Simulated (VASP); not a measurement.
# MgCdO in VASP: a series of runs

Runs on MgCdO. Level: PBE. Tasks: single point.

Program: VASP 6.6.1. These are calculated values, not measurements. Logs are shortened: lines on timing, memory, paths and dates and some standing lists are left out, and cuts for length are marked.

## (1) The cell of the first run

The typed cell holds 6 atoms: a = 2.889 Å, b = 5.590 Å, c = 6.171 Å, α = 89.96°, β = 76.93°, γ = 89.98°.

## (2) Single point, PBE

INCAR reads:

```
ALGO = Normal
EDIFF = 1E-6
ENCUT = 520
GGA = PE
ISIF = 2
ISMEAR = 0
LASPH = T
LCHARG = F
LREAL = F
LWAVE = F
NBANDS = 29
NELM = 80
PREC = Accurate
SIGMA = 0.1
```

KPOINTS reads:

```
k-points
0
Gamma
  6 4 4
```

POSCAR reads:

```
MgCdO
1.0
    2.8887783193     -0.0271920286     -0.0092047054
    0.0540951728      5.5892967099     -0.0456330138
    1.4145818073      0.0401812936      6.0063874449
Mg Cd O
2 2 2
Direct
    0.0833601827      0.9999581108      0.4166081119
    0.0833072225      0.4999563791      0.4167129667
    0.8165031474      0.2500936085     -0.0548567399
    0.3501655603      0.7500619589      0.8882054124
    0.6018118631      0.2499886735      0.3792032682
    0.5648520242      0.7499412690      0.4541269807
```

Potentials or basis: VASP PAW PBE potentials, release 64 (Mg, Cd, O).

On the command line:

```bash
cat potpaw_PBE.64/Mg/POTCAR potpaw_PBE.64/Cd/POTCAR potpaw_PBE.64/O/POTCAR > POTCAR
mpirun -np 1 vasp_std > vasp.out
```

OUTCAR:

```text
EDIFF = 1E-6
   ENCUT = 520
   GGA = PE
   ISIF = 2
   ISMEAR = 0
   LASPH = T
   LREAL = F
   NELM = 80
   PREC = Accurate

 ion  position               nearest neighbor table
   1  0.083  1.000  0.417-   5 2.02   6 2.02   5 2.02   6 2.02   2 2.79   2 2.79   3 3.47   4 3.47
                             4 3.47   3 3.47   3 3.48   4 3.48
   2  0.083  0.500  0.417-   5 2.02   6 2.02   6 2.02   5 2.02   1 2.79   1 2.79   3 3.47   3 3.47
                             4 3.47   4 3.47   3 3.48   4 3.48
   3  0.817  0.250  0.945-   5 2.61   4 3.16   4 3.16   4 3.17   4 3.17   1 3.47   2 3.47   2 3.47
                             1 3.47   1 3.48   2 3.48
   4  0.350  0.750  0.888-   6 2.61   3 3.16   3 3.16   3 3.17   3 3.17   1 3.47   2 3.47   2 3.47
                             1 3.47   1 3.48   2 3.48
   5  0.602  0.250  0.379-   1 2.02   2 2.02   2 2.02   1 2.02   3 2.61
   6  0.565  0.750  0.454-   1 2.02   2 2.02   2 2.02   1 2.02   4 2.61

  LATTYP: Found a triclinic cell.
 ALAT       =     6.1708464868
 B/A-ratio  =     0.4681563487
 C/A-ratio  =     0.9058311144
 COS(alpha) =     0.0002913419
 COS(beta)  =     0.0007832691
 COS(gamma) =     0.2260623649

  Lattice vectors:

 A1 = (   1.4145818073,   0.0401812936,   6.0063874449)
 A2 = (   2.8887783193,  -0.0271920286,  -0.0092047054)
 A3 = (   0.0540951728,   5.5892967099,  -0.0456330138)

Analysis of symmetry for initial positions (statically):
=====================================================================
 Subroutine PRICEL returns:
 Original cell was already a primitive cell.

 Routine SETGRP: Setting up the symmetry group for a
 triclinic supercell.

 Subroutine GETGRP returns: Found  1 space group operations
 (whereof  1 operations were pure point group operations)
 out of a pool of  2 trial point group operations.

The static configuration has the point symmetry C_1 .

Analysis of symmetry for dynamics (positions and initial velocities):
=====================================================================
 Subroutine PRICEL returns:
 Original cell was already a primitive cell.

 Routine SETGRP: Setting up the symmetry group for a
 triclinic supercell.

 Subroutine GETGRP returns: Found  1 space group operations
 (whereof  1 operations were pure point group operations)
 out of a pool of  2 trial point group operations.

The dynamic configuration has the point symmetry C_1 .

 Subroutine INISYM returns: Found  1 space group operations
 (whereof  1 operations are pure point group operations),
 and found     1 'primitive' translations

----------------------------------------------------------------------------------------

                                     Primitive cell

  volume of cell :      97.0692

  direct lattice vectors                    reciprocal lattice vectors
     2.888778319 -0.027192029 -0.009204705     0.345869862 -0.004012273 -0.081429978
     0.054095173  5.589296710 -0.045633014     0.001678761  0.178884140 -0.001592062
     1.414581807  0.040181294  6.006387445     0.000542795  0.001352908  0.166352540

  length of vectors
     2.888920960  5.589744750  6.170846487     0.355348985  0.178899102  0.166358927

  position of ions in fractional coordinates (direct lattice)
     0.083360183  0.999958111  0.416608112
     0.083307222  0.499956379  0.416712967
     0.816503147  0.250093609  0.945143260
     0.350165560  0.750061959  0.888205412
     0.601811863  0.249988673  0.379203268
     0.564852024  0.749941269  0.454126981

  ion indices of the primitive-cell ions
   primitive index   ion index
                 1           1
                 2           2
                 3           3
                 4           4
                 5           5
                 6           6

----------------------------------------------------------------------------------------

 KPOINTS: k-points

Automatic generation of k-mesh.
 Grid dimensions read from file:
 generate k-points for:    6    4    4

 Generating k-lattice:

  Cartesian coordinates                     Fractional coordinates (reciprocal lattice)
     0.057644977 -0.000668712 -0.013571663     0.166666667  0.000000000 -0.000000000
     0.000419690  0.044721035 -0.000398015     0.000000000  0.250000000 -0.000000000
     0.000135699  0.000338227  0.041588135     0.000000000  0.000000000  0.250000000

  Length of vectors
     0.059224831  0.044724775  0.041589732

  Shift w.r.t. Gamma in fractional coordinates (k-lattice)
     0.000000000  0.000000000  0.000000000

 Subroutine IBZKPT returns following result:
 ===========================================

 Found     52 irreducible k-points:

 Following reciprocal coordinates:
            Coordinates               Weight
  0.000000  0.000000  0.000000      1.000000
  0.166667  0.000000 -0.000000      2.000000
  0.333333  0.000000 -0.000000      2.000000
  0.500000  0.000000 -0.000000      1.000000
 -0.000000  0.250000  0.000000      2.000000
  0.166667  0.250000  0.000000      2.000000
[... 16 lines left out ...]
  0.333333  0.250000  0.250000      2.000000
  0.500000  0.250000  0.250000      2.000000
 [... further k-points ...]
   k-points           NKPTS =     52   k-points in BZ     NKDIM =     52   number of bands    NBANDS=     29
   number of dos      NEDOS =    301   number of ions     NIONS =      6
   total plane-waves  NPLWV =  48384
   dimension x,y,z NGX =    24 NGY =   42 NGZ =   48
   dimension x,y,z NGXF=    48 NGYF=   84 NGZF=   96
   ions per type =               2   2   2
   NGX,Y,Z   is equivalent  to a cutoff of  13.81, 12.49, 12.93 a.u.
   NGXF,Y,Z  is equivalent  to a cutoff of  27.62, 24.98, 25.86 a.u.
 SYSTEM =  unknown system
   PREC   = accura    normal or accurate (medium, high low for compatibility)
   ISTART =      0    job   : 0-new  1-cont  2-samecut
   ICHARG =      2    charge: 1-file 2-atom 10-const
   ISPIN  =      1    spin polarized calculation?
   LNONCOLLINEAR =      F non collinear calculations
   LSORBIT =      F    spin-orbit coupling
   LASPH  =      T    aspherical Exc in radial PAW
   ENCUT  =  520.0 eV  38.22 Ry    6.18 a.u.   5.37 10.39 11.47*2*pi/ulx,y,z
   NELM   =     80;   NELMIN=  2; NELMDL= -5     # of ELM steps
   EDIFF  = 0.1E-05   stopping-criterion for ELM
   LREAL  =      F    real-space projection
   EDIFFG = 0.1E-04   stopping-criterion for IOM
   NSW    =      0    number of steps for IOM
   IBRION =     -1    ionic relax: 0-MD 1-quasi-New 2-CG
   NFREE  =      0    steps in history (QN), initial steepest desc. (CG)
   ISIF   =      2    stress and relaxation
   ISYM   =      2    0-nonsym 1-usesym 2-fastsym
   POTIM  = 0.5000    time-step for ionic-motion
   TEBEG  =    0.0;   TEEND  =   0.0 temperature during run
   PSTRESS=    0.0 pullay stress
   NELECT =      40.0000    total number of electrons
   NUPDOWN=      -1.0000    fix difference up-down
   EMIN   =  10.00;   EMAX   =-10.00  energy-range for DOS
   EFERMI =   0.00;   METHOD = LEGACY
   ISMEAR =     0;   SIGMA  =   0.10  broadening in eV -4-tet -1-fermi 0-gaus
   EFERMI_NEDOS =   21; number of points for ismear=-14 and -15
   IALGO  =     38    algorithm
   IMIX   =      4    mixing-type and parameters
     AMIX     =   0.40;   BMIX     =  1.00
     AMIX_MAG =   1.60;   BMIX_MAG =  1.00
  volume/ion in A,a.u.               =      16.18       109.18
  Fermi-wavevector in a.u.,A,eV,Ry     =   1.218244  2.302148 20.192661  1.484119
  Thomas-Fermi vector in A             =   2.353537
   LORBIT       =      0    0 simple, 1 ext, 2 COOP (PROOUT), +10 PAW based schemes
   GGA     = PE    functional components
   LHFCALC =     F    Hartree Fock is set to
   AEXX    =    0.0000 exact exchange contribution
   IVDW    =     0    specifies the selected vdW correction
   LEPSILON=     F    determine dielectric tensor
   LRPA    =     F    only Hartree local field effects (RPA)
 non-spin polarized calculation
 Gauss-broadening in eV      SIGMA  =   0.10
  energy-cutoff  :      520.00
  volume of cell :       97.07
 maximum number of plane-waves:      2637
 NGX is ok and might be reduce to    24
   NGX = 11   NGY = 21   NGZ = 23

 number of electron      40.0000008 magnetization

 Free energy of the ion-electron system (eV)
  ---------------------------------------------------
  ext. energy  EPLUGINS =         0.00000000
  ---------------------------------------------------
  free energy    TOTEN  =       -23.49699413 eV

  energy without entropy =      -23.49319426  energy(sigma->0) =      -23.49509420

 E-fermi :   2.8274     XC(G=0): -10.0486

 val. band max:        2.8264849786   @ k =   0.1667   0.0000  -0.0000
 cond. band min:       2.9514270272   @ k =   0.1667  -0.0000   0.2500
 fundamental gap:      0.1249420486
 Fermi energy:         2.8273905442

 k-point     1 :       0.0000    0.0000    0.0000
  band No.  band energies     occupation
      1     -15.9829      2.00000
      2     -15.2808      2.00000
      3      -6.5254      2.00000
      4      -6.3170      2.00000
      5      -5.9800      2.00000
      6      -5.9349      2.00000
[... 21 lines left out ...]
     28      12.5072      0.00000
     29      14.1815      0.00000

 k-point     2 :       0.1667    0.0000   -0.0000
  band No.  band energies     occupation
      1     -15.8328      2.00000
      2     -15.1980      2.00000
      3      -6.1906      2.00000
      4      -6.0286      2.00000
      5      -5.8922      2.00000
      6      -5.8511      2.00000
[... 21 lines left out ...]
     28      11.7854      0.00000
     29      12.6070      0.00000

 k-point     3 :       0.3333    0.0000   -0.0000
  band No.  band energies     occupation
      1     -15.5090      2.00000
      2     -15.0240      2.00000
      3      -5.9598      2.00000
      4      -5.8930      2.00000
      5      -5.8424      2.00000
      6      -5.7851      2.00000
[... 21 lines left out ...]
     28      10.4529      0.00000
     29      11.2692      0.00000

 k-point     4 :       0.5000    0.0000   -0.0000
  band No.  band energies     occupation
      1     -15.3332      2.00000
      2     -14.9324      2.00000
      3      -6.0311      2.00000
      4      -6.0200      2.00000
      5      -6.0189      2.00000
      6      -6.0057      2.00000
[... 21 lines left out ...]
     28      10.5976      0.00000
     29      11.1016      0.00000

 k-point     5 :      -0.0000    0.2500    0.0000
  band No.  band energies     occupation
      1     -15.8890      2.00000
      2     -15.3937      2.00000
      3      -6.4845      2.00000
      4      -6.3233      2.00000
      5      -5.9699      2.00000
      6      -5.7973      2.00000
[... 21 lines left out ...]
     28      12.3883      0.00000
     29      13.7374      0.00000
[... 510 lines left out ...]
     28      12.1990      0.00000
     29      12.9085      0.00000

 k-point    22 :       0.1667    0.2500    0.2500
  band No.  band energies     occupation
      1     -15.7463      2.00000
      2     -15.2985      2.00000
      3      -6.1553      2.00000
      4      -6.0120      2.00000
      5      -5.9324      2.00000
      6      -5.8267      2.00000
[... 21 lines left out ...]
     28      12.5884      0.00000
     29      12.7401      0.00000

 k-point    23 :       0.3333    0.2500    0.2500
  band No.  band energies     occupation
      1     -15.4432      2.00000
      2     -15.1004      2.00000
      3      -6.1113      2.00000
      4      -5.9987      2.00000
      5      -5.8773      2.00000
      6      -5.8400      2.00000
[... 21 lines left out ...]
     28      10.6530      0.00000
     29      11.5298      0.00000

 k-point    24 :       0.5000    0.2500    0.2500
  band No.  band energies     occupation
      1     -15.2780      2.00000
      2     -14.9949      2.00000
      3      -6.1968      2.00000
      4      -6.1895      2.00000
      5      -6.0181      2.00000
      6      -6.0057      2.00000
[... 21 lines left out ...]
     28      10.0566      0.00000
     29      11.2105      0.00000

 [... further k-points ...]
[... 5 lines left out ...]
  --------------------------------------------------------------------------------------
  -------------------------------------------------------------------------------------
  Total       -0.0341943      0.0303313      0.0168726     -0.0085328     -0.0088711     -0.0020605
  in kB       -0.5643949      0.5006338      0.2784901     -0.1408387     -0.1464225     -0.0340088
  external PRESSURE =       0.0715763 kB  Pullay stress =       0.0000000 kB

 VOLUME and BASIS-vectors are now :
 -----------------------------------------------------------------------------
  energy-cutoff  :      520.00
  volume of cell :       97.07
      direct lattice vectors                 reciprocal lattice vectors
     2.888778319 -0.027192029 -0.009204705     0.345869862 -0.004012273 -0.081429978
     0.054095173  5.589296710 -0.045633014     0.001678761  0.178884140 -0.001592062
     1.414581807  0.040181294  6.006387445     0.000542795  0.001352908  0.166352540

 POSITION                                       TOTAL-FORCE (eV/Angst)
 -----------------------------------------------------------------------------------
      0.88423      5.60354      2.45591        -0.000021     -0.000125      0.000319
      0.85718      2.80888      2.47936         0.000048      0.000312     -0.000097
      3.70921      1.41362      5.65797         0.000286     -0.000588     -0.009619
      2.30856      4.21849      5.29746        -0.000315      0.000151      0.009223
      2.28844      1.39613      2.26069         0.000322      0.000173      0.022317
      2.31470      4.19453      2.68824        -0.000320      0.000078     -0.022143
 -----------------------------------------------------------------------------------
    total drift:                                0.000017     -0.000046      0.000231

  FREE ENERGIE OF THE ION-ELECTRON SYSTEM (eV)
  ---------------------------------------------------
  free  energy   TOTEN  =       -23.4969941301 eV

  energy  without entropy=      -23.4931942639  energy(sigma->0) =      -23.49509420
```

Run time: 69 s. Hardware: 1 thread of Intel Xeon 6975P-C (Granite Rapids), shared host; peak memory 0.29 GiB.

What came out:

| Property | Result |
| --- | --- |
| Free energy | -23.4970 eV |
| Pressure | 0.0 GPa |
| Largest force | 0.022 eV/Å |
| Band gap on the k mesh | zero (band 20 reaches 4.33 eV, above the bottom of band 21 at 1.80 eV) |

Forces in eV/Å, atoms in the order of the input:
```
Mg   0.000  0.000  0.000
Mg   0.000  0.000  0.000
Cd   0.000 -0.001 -0.010
Cd   0.000  0.000  0.009
O    0.000  0.000  0.022
O    0.000  0.000 -0.022
```

Caveat: the k points lie up to 0.37 Å⁻¹ apart.

## (3) Single point, PBE

This run uses another cell than the first one, of 16.66 Å³/atom, 1.030 times its volume.

INCAR reads:

```
  PREC = Accurate
  ENCUT = 520
  EDIFF = 1E-6
  ISMEAR = 0
  SIGMA = 0.1
  LREAL = False
  LASPH = True
  NELM = 80
  ALGO = Normal
  ISIF = 2
  LWAVE = False
  LCHARG = False
  GGA = PE
  NBANDS = 29
```

KPOINTS reads:

```
regular mesh
0
Gamma
  14 8 6
```

POSCAR reads:

```
MgCdO
1.0
    2.8683821565      0.0000000000     -0.0127338783
    0.0000000000      5.6277270744      0.0000000000
   -1.4115743383      0.0000000000      6.1996443289
Mg Cd O
2 2 2
Direct
    0.5000000000      0.0000000000      0.0000000000
    0.5000000000      0.5000000000      0.0000000000
    0.7660830073      0.7500000000      0.5326734399
    0.2339169927      0.2500000000      0.4673265601
    0.9841164869      0.7500000000      0.9682766153
    0.0158835131      0.2500000000      0.0317233847
```

Potentials or basis: VASP PAW PBE potentials, release 64 (Mg, Cd, O).

On the command line:

```bash
cat potpaw_PBE.64/Mg/POTCAR potpaw_PBE.64/Cd/POTCAR potpaw_PBE.64/O/POTCAR > POTCAR
mpirun -np 1 vasp_std > vasp.out
```

Run time: 11 min. Hardware: 1 thread of AMD EPYC 7R13, shared host; peak memory 0.61 GiB.

It converged, with:

- Free energy: -23.5072 eV
- Pressure: -0.1 GPa
- Largest force: 0.014 eV/Å
- Band gap on the k mesh: zero (band 20 reaches 4.27 eV, above the bottom of band 21 at 1.53 eV)

Forces on the atoms (eV/Å):
```
Mg   0.000  0.000  0.000
Mg   0.000  0.000  0.000
Cd   0.000  0.000 -0.006
Cd   0.000  0.000  0.006
O    0.000  0.000  0.014
O    0.000  0.000 -0.014
```

Stress tensor (GPa, compression positive):
```
-0.07  0.00  0.00
 0.00 -0.17  0.00
 0.00  0.00 -0.01
```

Levels at points of the mesh, in eV from the Fermi level:
```tsv
k point	band 16	band 17	band 18	band 19	band 20	band 21	band 22	band 23	band 24	band 25
(0.00, 0.00, 0.00)	-3.81	-2.99	-2.96	-2.92	-1.15	-0.93	1.20	2.96	3.62	4.92
(0.50, 0.00, 0.00)	-3.89	-3.03	-2.88	-1.45	-0.91	3.25	3.25	3.69	3.90	4.41
(0.00, 0.50, 0.00)	-4.95	-4.01	-4.01	-2.97	-2.97	1.93	1.93	4.49	4.49	5.47
(0.50, 0.50, 0.00)	-4.27	-3.41	-3.41	-0.55	-0.55	0.71	0.71	4.09	4.09	5.82
(0.00, 0.00, 0.50)	-3.13	-3.00	-2.99	-2.96	-1.43	-1.41	-0.08	3.15	4.72	6.42
(0.50, 0.00, 0.50)	-3.88	-3.03	-2.88	-1.44	-0.92	3.25	3.26	3.68	3.90	4.41
(0.00, 0.50, 0.50)	-4.78	-2.98	-2.98	-2.79	-2.79	0.24	0.24	5.03	5.03	6.72
(0.50, 0.50, 0.50)	-4.27	-3.41	-3.41	-0.55	-0.55	0.71	0.71	4.09	4.09	5.83
```
